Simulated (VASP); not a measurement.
**PtSe2: single point with PBE0**

The system is PtSe2, a slab with vacuum.

```xyz
3
Lattice="3.7028 0.0000 0.0000 -1.8514 3.2067 0.0000 0.0000 0.0000 30.0621" Properties=species:S:1:pos:R:3 pbc="T T T"
Pt    0.0000    0.0000    9.0000
Se    0.0000    2.1378   10.3184
Se    1.8514    1.0689    7.6816
```

- Program: VASP 6.6.1
- Task: single point
- Functional: PBE0
- Potentials or basis: VASP PAW PBE potentials, release 64 (Pt, Se)
- Cutoff: 520 eV
- k mesh: 6 × 6 × 1
- Occupations: gaussian, width 0.01 eV
- Spin: no spin polarisation
- Dipole correction: yes
- Grid for exact exchange (PRECFOCK): Normal
- Further INCAR settings: ALGO = Normal; EDIFF = 1e-06; NBANDS = 18
- Share of exact exchange: 0.25

- Largest force: 0.282 eV/Å
- Band gap on the k mesh: 2.87 eV (least direct gap 3.04 eV)

Forces in eV/Å, atoms in the order of the input:
```
Pt   0.000  0.000  0.000
Se   0.000  0.000 -0.282
Se   0.000  0.000  0.282
```

Levels at points of the mesh, in eV from the valence-band top:
| k point | band 9 | band 10 | band 11 | band 12 | band 13 | band 14 |
| --- | --- | --- | --- | --- | --- | --- |
| (0.00, 0.00, 0.00) | -0.72 | 0.00 | 0.00 | 4.32 | 4.32 | 5.92 |
| (0.50, 0.00, 0.00) | -2.63 | -2.07 | -1.68 | 3.81 | 4.10 | 6.25 |

Run time: 12 min on 1 thread of Intel(R) Xeon(R) 6975P-C (Granite Rapids), on a shared host, peak memory 0.54 GiB.

Caveat: the PAW data sets were made with another functional, which shifts forces and pressure a little; spin-orbit coupling is left out, which moves the levels of the heavy elements.
